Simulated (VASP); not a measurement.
HfBe, 4 atoms in the cell. Symmetry: Cmcm, No. 63, orthorhombic system. The conventional cell has a = 3.303 Å, b = 10.054 Å, c = 3.729 Å, α = 90.00°, β = 90.00°, γ = 90.00°. Hf (site symmetry m2m) has 7 Be at 2.65 to 2.90 Å and 10 Hf at 3.19 to 3.73 Å within 3.8 Å. Be (site symmetry m2m) has 2 Be at 2.22 Å and 7 Hf at 2.65 to 2.90 Å within 3.0 Å. 

| Item | Value |
| --- | --- |
| Program | VASP 6.6.1 |
| Task | single point |
| Functional | r2SCAN |
| Potentials or basis | VASP PAW PBE potentials, release 64 (Hf_pv, Be) |
| Cutoff | 520 eV |
| k mesh | 6 × 6 × 6 |
| Occupations | gaussian, width 0.1 eV |
| Spin | no spin polarisation |
| Dipole correction | no |
| Further INCAR settings | ALGO = Normal; EDIFF = 1e-06; NBANDS = 20 |

Potentials or basis: VASP PAW PBE potentials, release 64 (Hf_pv, Be).

Run with:

```sh
$ cat potpaw_PBE.64/Hf_pv/POTCAR potpaw_PBE.64/Be/POTCAR > POTCAR
$ cp INCAR.step1 INCAR
$ mpirun -np 1 vasp_std > vasp.out
$ cp INCAR.step2 INCAR
$ mpirun -np 1 vasp_std > vasp.out
```

Hardware: 1 thread of Intel(R) Xeon(R) Platinum 8259CL CPU @ 2.50GHz (Skylake/Cascade Lake), with other jobs on the host.

**Question.** How long does it take, and how much memory?

**Answer.** It took 5.7 min on 1 thread of Intel(R) Xeon(R) Platinum 8259CL CPU @ 2.50GHz (Skylake/Cascade Lake), with other jobs on the host, peak memory 0.24 GiB. Counts: k points 52.
